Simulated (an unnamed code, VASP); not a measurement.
## WC: VASP beside the unnamed code

The input INCAR:

```
ALGO     = Normal         # electronic algorithm
EDIFF    = 1E-7           # SCF threshold, eV
EDIFFG   = -0.002         # ionic threshold
ENCUT    = 600            # plane-wave cutoff, eV
GGA      = CA             # functional
IBRION   = 2              # ionic algorithm
ISIF     = 3              # what is computed and relaxed
ISMEAR   = 0              # smearing method
LASPH    = T              # aspherical terms in the spheres
LCHARG   = F              # write CHGCAR
LREAL    = F              # projectors in reciprocal space
LWAVE    = F              # write WAVECAR
NELM     = 80             # most SCF steps
NSW      = 100            # ionic steps
PREC     = Accurate       # precision mode
SIGMA    = 0.1            # smearing width, eV
```

File KPOINTS:

```
k-points
0
Gamma
  15 15 12
```

The input POSCAR:

```
WC
1.0
    2.8820700000      0.0000000000      0.0000000000
   -1.4410350000      2.4959458400      0.0000000000
    0.0000000000      0.0000000000      2.8238700000
W C
1 1
Direct
    0.0000000000      0.0000000000      0.0000000000
    0.6666666700      0.3333333300      0.5000000000
```

Input for the unnamed code:

```yaml
crystal:
  lattice:
    - [2.88207, 0.0, 0.0]
    - [-1.441035, 2.49594584, 0.0]
    - [0.0, 0.0, 2.82387]
  atoms:
    - { symbol: W, position: [0.0, 0.0, 0.0] }
    - { symbol: C, position: [0.66666667, 0.33333333, 0.5] }
basis:
  ecutwfc: 420
kpoints:
  mp_grid: { grid: [15, 15, 12] }
hamiltonian:
  xc: lda
  pseudopotentials: { kind: paw, paw: { folder: soft_1 } }
scf:
  occupations: { method: gaussian, width: 0.1 }
output:
  forces: true
  stress: true
  eigenvalues: true
relax:
  adjacent_minimum: "off"
  f_tol: 0.002
  max_steps: 80
  cell: { stress_tol: 0.02 }
```

Alike in both runs: task relaxation of cell and atoms; functional LDA; k mesh 15 × 15 × 12; occupations gaussian, width 0.1 eV; no spin polarisation.

```csv
,VASP,unnamed code
version,VASP 6.6.1,unnamed code
potentials or method,"VASP PAW LDA potentials, release 64 (W_sv, C), cutoff 600 eV","scalar-relativistic, plane waves, PAW"
valence electrons in the cell,18,18
```

|  | VASP | unnamed code | unnamed code less VASP |
| --- | --- | --- | --- |
| gap on the k mesh at the Fermi level, each at its own relaxed structure (eV) | none | none | - |
| relaxed volume (Å³/atom) | 10.19 | 10.13 | -0.059 |
| relaxed cell length with the largest relative difference (Å) | 2.818 | 2.812 | -0.0056 |

LDA's correlation is that of Perdew and Zunger in VASP and of Perdew and Wang (1992) in the unnamed code. A gap of «none» marks a metal or a gap that the smearing closes.

Spin-orbit coupling is off throughout.

Time and hardware:

- unnamed code: 8.7 s of wall time on 4 threads of an Arm Neoverse V1, started by `dft run input.yaml --threads 4 --pin off --max-ram 10240MiB --backend cpu --events-out ev --progress --plain --runs-dir out`.

Each time is that of a single run on a shared host, so it is rough. The unnamed code's time covers its whole relaxation, of 5 steps. The unnamed code was a development build. These times show the scale of the cost.
